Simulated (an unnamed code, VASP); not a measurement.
# AgO: VASP beside the unnamed code

```xyz
4
Lattice="2.4747 2.4747 0.0000 -2.4747 2.4747 0.0000 0.1050 0.1050 4.9493" Properties=species:S:1:pos:R:3 pbc="T T T"
Ag    0.0208    0.0208   -0.0013
Ag    0.0732    2.5479    2.4734
O     1.2428    1.2428    1.2386
O    -1.1793    1.2953    3.7133
```

Change from the starting cell: shear of c along a, cell held, atoms relaxed: +3.0 %.

Alike in both runs: functional PBEsol; k mesh 12 × 12 × 8; occupations gaussian, width 0.1 eV; no spin polarisation.

The unnamed code relaxed the structure, and its values are those at the end. VASP's run is a single point on that final structure, the one shown.

|  | VASP | unnamed code |
| --- | --- | --- |
| version | VASP 6.6.1 | unnamed code |
| potentials or method | VASP PAW PBE potentials, release 64 (Ag, O), cutoff 520 eV | scalar-relativistic, plane waves, PAW |
| valence electrons in the cell | 34 | 50 |

VASP gave:

- gap on the k mesh at the Fermi level (eV): none
- pressure (GPa): -0.2

Task: What did the unnamed code give for the same quantities?

Result: gap on the k mesh at the Fermi level (eV): none; pressure (GPa): -0.1.

VASP's potentials were made for PBE, not for PBEsol. A gap of «none» marks a metal or a gap that the smearing closes. VASP's potentials hold 34 valence electrons a cell and the unnamed code's 50, so a difference there can come from the potentials and not from the codes. The unnamed code's warnings: stress scf threshold loose.
